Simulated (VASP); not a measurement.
# Be12BrF23 (a cell with a defect) in VASP: electric field gradients with r2SCAN

Aim: the electric field gradients of Be12BrF23 (a cell with a defect) with r2SCAN.

All numbers are computed with VASP 6.6.1; they aren't measurements. Logs are shortened: lines on timing, memory, paths and dates and some standing lists are left out, and cuts for length are marked.

## Step 1: The cell of the first run

The cell holds a defect, 36 atoms: a = 8.530 Å, b = 8.530 Å, c = 8.530 Å, α = 90.00°, β = 90.00°, γ = 90.00°.

## Step 2: Electric field gradients, r2SCAN

Input file POSCAR:

```
Be12BrF23
1.0
    8.5297490000      0.0000000000      0.0000000000
    0.0000000000      8.5297490000      0.0000000000
    0.0000000000      0.0000000000      8.5297490000
Be Br F
12 1 23
Direct
    0.2440145509      0.4983978955     -0.0262819700
    0.7586605676      0.0099587852      0.4786896434
   -0.0328499552      0.2777373342      0.5188157165
    0.4977577362      0.7426729743      0.0205954949
    0.2777373342     -0.0328499552      0.5188157165
    0.7426729743      0.4977577362      0.0205954949
    0.4983978955      0.2440145509     -0.0262819700
    0.0099587852      0.7586605676      0.4786896434
    0.4810228931      0.0124917211      0.2489442914
   -0.0339822297      0.5429310616      0.7505234724
    0.0124917211      0.4810228931      0.2489442914
    0.5429310616     -0.0339822297      0.7505234724
    0.1333799261      0.1333799261      0.6596378142
    0.6272345699      0.6272345699      0.0814269367
    0.1819042209      0.8211930384      0.4706150406
    0.6477310429      0.3504737078      0.9670748550
    0.3475389096      0.3475389096     -0.0390844682
    0.8928650622      0.8928650622      0.4422888643
    0.8211930384      0.1819042209      0.4706150406
    0.3504737078      0.6477310429      0.9670748550
    0.4967068525      0.1536097690      0.1339608000
   -0.0196397111      0.6933025622      0.6474551846
    0.5050996787      0.1252825346      0.8335491971
    0.9897860442      0.6330825132      0.3476075509
    0.0449354395      0.3442713085      0.3681968491
    0.5650241259      0.8364084324      0.8776717170
    0.4486994393      0.8584835376      0.1542371047
    0.9164602203      0.4073534406      0.6362104789
    0.1252825346      0.5050996787      0.8335491971
    0.6330825132      0.9897860442      0.3476075509
    0.1536097690      0.4967068525      0.1339608000
    0.6933025622     -0.0196397111      0.6474551846
    0.8584835376      0.4486994393      0.1542371047
    0.4073534406      0.9164602203      0.6362104789
    0.3442713085      0.0449354395      0.3681968491
    0.8364084324      0.5650241259      0.8776717170
```

Input file INCAR.step1:

```
PREC = Accurate ; ENCUT = 520
ISMEAR = -1 ; SIGMA = 0.01
LREAL = Auto ; LASPH = True
NELM = 100 ; NBANDS = 120
GGA = PE ; ALGO = Normal
EDIFF = 1E-4 ; LWAVE = True
LCHARG = False ; LUSENCCL = False
```

Input file INCAR.step2:

```
PREC = Accurate ; ENCUT = 520
EDIFF = 1E-8 ; ISMEAR = -1
SIGMA = 0.01 ; LREAL = Auto
LASPH = True ; NELM = 100
ALGO = Normal ; ISIF = 2
LWAVE = False ; LCHARG = False
METAGGA = R2SCAN ; LMIXTAU = True
LEFG = True ; NBANDS = 120
ISTART = 1 ; LUSENCCL = False
```

Input file KPOINTS:

```
Automatic mesh
0
Gamma
  2 2 2
```

Potentials or basis: VASP PAW PBE potentials, release 64 (Be, Br, F).

Command:

```console
cat potpaw_PBE.64/Be/POTCAR potpaw_PBE.64/Br/POTCAR potpaw_PBE.64/F/POTCAR > POTCAR
cp INCAR.step1 INCAR
mpirun -np 1 vasp_std > vasp.out
cp INCAR.step2 INCAR
mpirun -np 1 vasp_std > vasp.out
```

OUTCAR:

```text
PREC = Accurate
   ENCUT = 520
   EDIFF = 1E-8
   ISMEAR = -1
   LREAL = Auto
   LASPH = True
   NELM = 100
   ISIF = 2
   METAGGA = R2SCAN
   ISTART = 1

 ion  position               nearest neighbor table
   1  0.244  0.498  0.974-  17 1.56  20 1.57  29 1.57  31 1.57
   2  0.759  0.010  0.479-  18 1.55  30 1.56  19 1.56  32 1.56
   3  0.967  0.278  0.519-  19 1.55  28 1.55  25 1.55  13 2.23
   4  0.498  0.743  0.021-  20 1.56  27 1.57  26 1.57  14 1.57
   5  0.278  0.967  0.519-  15 1.55  34 1.55  35 1.55  13 2.23
   6  0.743  0.498  0.021-  16 1.56  33 1.57  36 1.57  14 1.57
   7  0.498  0.244  0.974-  17 1.56  16 1.57  23 1.57  21 1.57
   8  0.010  0.759  0.479-  18 1.55  24 1.56  15 1.56  22 1.56
   9  0.481  0.012  0.249-  30 1.56  21 1.56  27 1.57  35 1.57
  10  0.966  0.543  0.751-  22 1.56  36 1.56  29 1.57  28 1.57
  11  0.012  0.481  0.249-  24 1.56  31 1.56  33 1.57  25 1.57
  12  0.543  0.966  0.751-  32 1.56  26 1.56  23 1.57  34 1.57
  13  0.133  0.133  0.660-   3 2.23   5 2.23
  14  0.627  0.627  0.081-   4 1.57   6 1.57
  15  0.182  0.821  0.471-   5 1.55   8 1.56
  16  0.648  0.350  0.967-   6 1.56   7 1.57
  17  0.348  0.348  0.961-   1 1.56   7 1.56
[... 17 lines left out ...]
  35  0.344  0.045  0.368-   5 1.55   9 1.57
  36  0.836  0.565  0.878-  10 1.56   6 1.57

  LATTYP: Found a simple cubic cell.
 ALAT       =     8.5297490000

  Lattice vectors:

 A1 = (   8.5297490000,   0.0000000000,   0.0000000000)
 A2 = (   0.0000000000,   8.5297490000,   0.0000000000)
 A3 = (   0.0000000000,   0.0000000000,   8.5297490000)

Analysis of symmetry for initial positions (statically):
=====================================================================
 Subroutine PRICEL returns:
 Original cell was already a primitive cell.

 Routine SETGRP: Setting up the symmetry group for a
 simple cubic supercell.

 Subroutine GETGRP returns: Found  2 space group operations
 (whereof  2 operations were pure point group operations)
 out of a pool of 48 trial point group operations.

The static configuration has the point symmetry C_1h.

Analysis of symmetry for dynamics (positions and initial velocities):
=====================================================================
 Subroutine PRICEL returns:
 Original cell was already a primitive cell.

 Routine SETGRP: Setting up the symmetry group for a
 simple cubic supercell.

 Subroutine GETGRP returns: Found  2 space group operations
 (whereof  2 operations were pure point group operations)
 out of a pool of 48 trial point group operations.

The dynamic configuration has the point symmetry C_1h.

 Subroutine INISYM returns: Found  2 space group operations
 (whereof  2 operations are pure point group operations),
 and found     1 'primitive' translations

----------------------------------------------------------------------------------------

                                     Primitive cell

  volume of cell :     620.5957

  direct lattice vectors                    reciprocal lattice vectors
     8.529749000  0.000000000  0.000000000     0.117236744  0.000000000  0.000000000
     0.000000000  8.529749000  0.000000000     0.000000000  0.117236744  0.000000000
     0.000000000  0.000000000  8.529749000     0.000000000  0.000000000  0.117236744

  length of vectors
     8.529749000  8.529749000  8.529749000     0.117236744  0.117236744  0.117236744

  position of ions in fractional coordinates (direct lattice)
     0.244014551  0.498397895  0.973718030
     0.758660568  0.009958785  0.478689643
     0.967150045  0.277737334  0.518815717
     0.497757736  0.742672974  0.020595495
     0.277737334  0.967150045  0.518815717
     0.742672974  0.497757736  0.020595495
[... 28 lines left out ...]
     0.344271308  0.044935440  0.368196849
     0.836408432  0.565024126  0.877671717

  ion indices of the primitive-cell ions
   primitive index   ion index
                 1           1
                 2           2
                 3           3
                 4           4
                 5           5
                 6           6
[... 28 lines left out ...]
                35          35
                36          36

[... 51 lines left out ...]
   NELM   =    100;   NELMIN=  2; NELMDL=  0     # of ELM steps
   EDIFF  = 0.1E-07   stopping-criterion for ELM
   LREAL  =      T    real-space projection
   EDIFFG = 0.1E-06   stopping-criterion for IOM
   NSW    =      0    number of steps for IOM
   IBRION =     -1    ionic relax: 0-MD 1-quasi-New 2-CG
   NFREE  =      0    steps in history (QN), initial steepest desc. (CG)
   ISIF   =      2    stress and relaxation
   ISYM   =      2    0-nonsym 1-usesym 2-fastsym
   POTIM  = 0.5000    time-step for ionic-motion
   TEBEG  =    0.0;   TEEND  =   0.0 temperature during run
   PSTRESS=    0.0 pullay stress
   NELECT =     192.0000    total number of electrons
   NUPDOWN=      -1.0000    fix difference up-down
   EMIN   =  10.00;   EMAX   =-10.00  energy-range for DOS
   EFERMI =   0.00;   METHOD = LEGACY
   ISMEAR =    -1;   SIGMA  =   0.01  broadening in eV -4-tet -1-fermi 0-gaus
   EFERMI_NEDOS =   21; number of points for ismear=-14 and -15
   IALGO  =     38    algorithm
   IMIX   =      4    mixing-type and parameters
     AMIX     =   0.40;   BMIX     =  1.00
     AMIX_MAG =   1.60;   BMIX_MAG =  1.00
  volume/ion in A,a.u.               =      17.24       116.33
  Fermi-wavevector in a.u.,A,eV,Ry     =   1.107233  2.092367 16.680263  1.225965
  Thomas-Fermi vector in A             =   2.243744
   LORBIT       =      0    0 simple, 1 ext, 2 COOP (PROOUT), +10 PAW based schemes
   METAGGA = R2SCAN    functional components
   LHFCALC =     F    Hartree Fock is set to
   AEXX    =    0.0000 exact exchange contribution
   IVDW    =     0    specifies the selected vdW correction
   LEPSILON=     F    determine dielectric tensor
   LRPA    =     F    only Hartree local field effects (RPA)
 non-spin polarized calculation
  energy-cutoff  :      520.00
  volume of cell :      620.60
 maximum number of plane-waves:     16831
 NGX is ok and might be reduce to    64
   NGX = 31   NGY = 31   NGZ = 31

 number of electron     191.9999987 magnetization

 Free energy of the ion-electron system (eV)
  ---------------------------------------------------
  ext. energy  EPLUGINS =         0.00000000
  ---------------------------------------------------
  free energy    TOTEN  =      -258.19940782 eV

  energy without entropy =     -258.19940782  energy(sigma->0) =     -258.19940782

 E-fermi :  -3.0305     XC(G=0):  -6.6243

 val. band max:       -3.3288215442   @ k =   0.0000   0.0000   0.5000
 cond. band min:       3.0867000870   @ k =   0.0000   0.0000   0.0000
 fundamental gap:      6.4155216312
 Fermi energy:        -3.0305094198

 k-point     1 :       0.0000    0.0000    0.0000
  band No.  band energies     occupation
      1     -27.9194      2.00000
      2     -27.7530      2.00000
      3     -27.7231      2.00000
      4     -27.5840      2.00000
      5     -27.5591      2.00000
      6     -27.5492      2.00000
[... 655 lines left out ...]
    107       6.8982      0.00000
    108       7.0972      0.00000
 [bands above 108 left out]

------------------------ aborting loop because EDIFF is reached ----------------------------------------

  FORCE on cell =-STRESS in cart. coord.  units (eV):
  Direction    XX          YY          ZZ          XY          YZ          ZX
  --------------------------------------------------------------------------------------
  -------------------------------------------------------------------------------------
  Total       -5.7061289     -5.7061289     -9.6422268      0.4163380      0.0463062      0.0463059
  in kB      -14.7313792    -14.7313792    -24.8931108      1.0748502      0.1195476      0.1195468
  external PRESSURE =     -18.1186230 kB  Pullay stress =       0.0000000 kB

 VOLUME and BASIS-vectors are now :
 -----------------------------------------------------------------------------
  energy-cutoff  :      520.00
  volume of cell :      620.60
      direct lattice vectors                 reciprocal lattice vectors
     8.529749000  0.000000000  0.000000000     0.117236744  0.000000000  0.000000000
     0.000000000  8.529749000  0.000000000     0.000000000  0.117236744  0.000000000
     0.000000000  0.000000000  8.529749000     0.000000000  0.000000000  0.117236744

 POSITION                                       TOTAL-FORCE (eV/Angst)
 -----------------------------------------------------------------------------------
      2.08138      4.25121      8.30557         0.004655     -0.009636     -0.019614
      6.47118      0.08495      4.08310         0.019185     -0.002762     -0.020037
      8.24955      2.36903      4.42537        -0.106741      0.065815     -0.062592
      4.24575      6.33481      0.17567        -0.007121     -0.001971      0.006280
      2.36903      8.24955      4.42537         0.065815     -0.106741     -0.062592
      6.33481      4.24575      0.17567        -0.001971     -0.007121      0.006280
[... 28 lines left out ...]
      2.93655      0.38329      3.14063         0.097413     -0.151417      0.062865
      7.13435      4.81951      7.48632         0.058312     -0.122009      0.039318
 -----------------------------------------------------------------------------------
    total drift:                               -0.000863     -0.000863     -0.000696

  FREE ENERGIE OF THE ION-ELECTRON SYSTEM (eV)
  ---------------------------------------------------
  free  energy   TOTEN  =      -258.1994078242 eV

  energy  without entropy=     -258.1994078242  energy(sigma->0) =     -258.19940782

 Electric field gradients (V/A^2)
---------------------------------------------------------------------
 ion       V_xx      V_yy      V_zz      V_xy      V_xz      V_yz
---------------------------------------------------------------------
   1      -0.518     0.062     0.456     0.139    -0.113     0.094
   2       0.307    -0.088    -0.220     0.200     0.112    -0.116
   3       0.840     0.427    -1.267    -2.573     1.262    -1.273
   4       0.103    -0.518     0.415     0.039     0.011    -0.144
   5       0.427     0.840    -1.267    -2.573    -1.273     1.262
   6      -0.518     0.103     0.415     0.039    -0.144     0.011
[... 28 lines left out ...]
  35      -1.216   -43.382    44.598    -0.784   -73.038   -20.973
  36       8.033   -45.547    37.515     9.043   -79.146   -18.397
---------------------------------------------------------------------

 Electric field gradients after diagonalization (V/A^2)
 (convention: |V_zz| > |V_xx| > |V_yy|)
----------------------------------------------------------------------
 ion       V_xx      V_yy      V_zz     asymmetry (V_yy - V_xx)/ V_zz
----------------------------------------------------------------------
   1       0.484     0.082    -0.566       0.710
   2      -0.351    -0.046     0.397       0.767
   3      -2.002    -1.841     3.843       0.042
   4       0.437     0.106    -0.542       0.610
   5      -2.002    -1.841     3.843       0.042
   6       0.437     0.106    -0.542       0.610
[... 28 lines left out ...]
  35     -63.889   -36.245   100.134       0.276
  36     -59.701   -46.204   105.905       0.127
----------------------------------------------------------------------

           NMR quadrupolar parameters

 Cq : quadrupolar parameter    Cq=e*Q*V_zz/h
 eta: asymmetry parameters     (V_yy - V_xx)/ V_zz
 Q  : nuclear electric quadrupole moment in mb (millibarn)
----------------------------------------------------------------------
 ion       Cq(MHz)       eta       Q (mb)
----------------------------------------------------------------------
   1      -0.001       0.710       1.000
   2       0.001       0.767       1.000
   3       0.009       0.042       1.000
   4      -0.001       0.610       1.000
   5       0.009       0.042       1.000
   6      -0.001       0.610       1.000
[... 28 lines left out ...]
  35       0.242       0.276       1.000
  36       0.256       0.127       1.000
----------------------------------------------------------------------
```

Wall time 3.5 min (1 × NVIDIA H100 80GB with 1 thread of Intel Xeon 8481C, shared host); peak memory 1.5 GiB.

Results:

```yaml
Free_energy: -258.1994 eV
Pressure: -1.8 GPa
Largest_force: 0.191 eV/Å
Band_gap_on_the_k_mesh: 6.42 eV
Largest_electric_field_gradient_by_atom: Be -0.6, +0.4, +3.8, -0.5, -1.0, -1.3 (each value once); Br -171.7; F +100.3, +97.0, +107.1, +112.6, +108.2, +111.2, +103.7, +111.5, +111.1, +100.1, +105.9, +106.3, +104.2 (each value once) V/Å²
```

Forces on the atoms (eV/Å):
```
Be   0.005 -0.010 -0.020
Be   0.019 -0.003 -0.020
Be  -0.107  0.066 -0.063
Be  -0.007 -0.002  0.006
Be   0.066 -0.107 -0.063
Be  -0.002 -0.007  0.006
Be  -0.010  0.005 -0.020
Be  -0.003  0.019 -0.020
Be  -0.003  0.011 -0.002
Be  -0.024  0.024  0.006
Be   0.011 -0.003 -0.002
Be   0.024 -0.024  0.006
Br  -0.011 -0.011 -0.044
F   -0.030 -0.030 -0.166
F   -0.094  0.123  0.068
F   -0.086  0.073  0.077
F    0.079  0.079  0.037
F    0.000  0.000  0.117
F    0.123 -0.094  0.068
F    0.073 -0.086  0.077
F   -0.015 -0.090 -0.071
F    0.024 -0.111 -0.110
F    0.027 -0.079  0.076
F    0.052 -0.066  0.073
F   -0.151  0.097  0.063
F   -0.122  0.058  0.039
F    0.109  0.067 -0.060
F    0.139  0.037 -0.036
F   -0.079  0.027  0.076
F   -0.066  0.052  0.073
F   -0.090 -0.015 -0.071
F   -0.111  0.024 -0.110
F    0.067  0.109 -0.060
F    0.037  0.139 -0.036
F    0.097 -0.151  0.063
F    0.058 -0.122  0.039
```

Stress tensor (GPa, compression positive):
```
-1.47  0.11  0.01
 0.11 -1.47  0.01
 0.01  0.01 -2.49
```

Levels at points of the mesh, in eV from the valence-band top:
| k point | band 94 | band 95 | band 96 | band 97 | band 98 | band 99 |
| --- | --- | --- | --- | --- | --- | --- |
| (0.00, 0.00, 0.00) | -1.14 | -0.60 | 0.00 | 6.42 | 8.33 | 8.55 |
| (0.50, 0.00, 0.00) | -1.14 | -0.60 | 0.00 | 7.07 | 7.10 | 8.80 |
| (0.00, 0.00, 0.50) | -1.13 | -0.60 | 0.00 | 7.08 | 7.11 | 8.83 |
| (0.50, 0.50, 0.00) | -1.15 | -0.60 | 0.00 | 7.60 | 7.66 | 7.73 |
| (0.00, 0.50, 0.50) | -1.14 | -0.60 | 0.00 | 7.59 | 7.68 | 7.71 |
| (0.50, 0.50, 0.50) | -1.15 | -0.60 | 0.00 | 8.00 | 8.05 | 8.12 |

Electric field gradients, principal values (V/Å²):
```csv
atom,least,middle,greatest (by size)
1 Be,0.082,0.484,-0.566
2 Be,-0.046,-0.351,0.397
3 Be,-1.841,-2.002,3.843
4 Be,0.106,0.437,-0.542
5 Be,-1.841,-2.002,3.843
6 Be,0.106,0.437,-0.542
7 Be,0.082,0.484,-0.566
8 Be,-0.046,-0.351,0.397
9 Be,0.184,0.814,-0.998
10 Be,0.315,1.014,-1.329
11 Be,0.184,0.814,-0.998
12 Be,0.315,1.014,-1.329
13 Br,7.468,164.256,-171.724
14 F,-39.466,-60.792,100.257
15 F,-32.230,-64.742,96.972
16 F,-46.897,-60.223,107.120
17 F,-52.092,-60.475,112.567
18 F,-48.551,-59.606,108.157
19 F,-32.230,-64.742,96.972
20 F,-46.897,-60.223,107.120
21 F,-51.759,-59.482,111.241
22 F,-42.855,-60.885,103.740
23 F,-51.738,-59.747,111.485
24 F,-53.549,-57.532,111.081
25 F,-36.245,-63.889,100.134
26 F,-46.204,-59.701,105.905
27 F,-45.659,-60.607,106.266
28 F,-43.751,-60.413,104.164
29 F,-51.738,-59.747,111.485
30 F,-53.549,-57.532,111.081
31 F,-51.759,-59.482,111.241
32 F,-42.855,-60.885,103.740
33 F,-45.659,-60.607,106.266
34 F,-43.751,-60.413,104.164
35 F,-36.245,-63.889,100.134
36 F,-46.204,-59.701,105.905
```

Caveat: without QUAD_EFG the Cq values of the log hold for a quadrupole moment of 1 mb, not for the nuclei; the PAW data sets were made with another functional, which shifts forces and pressure a little.
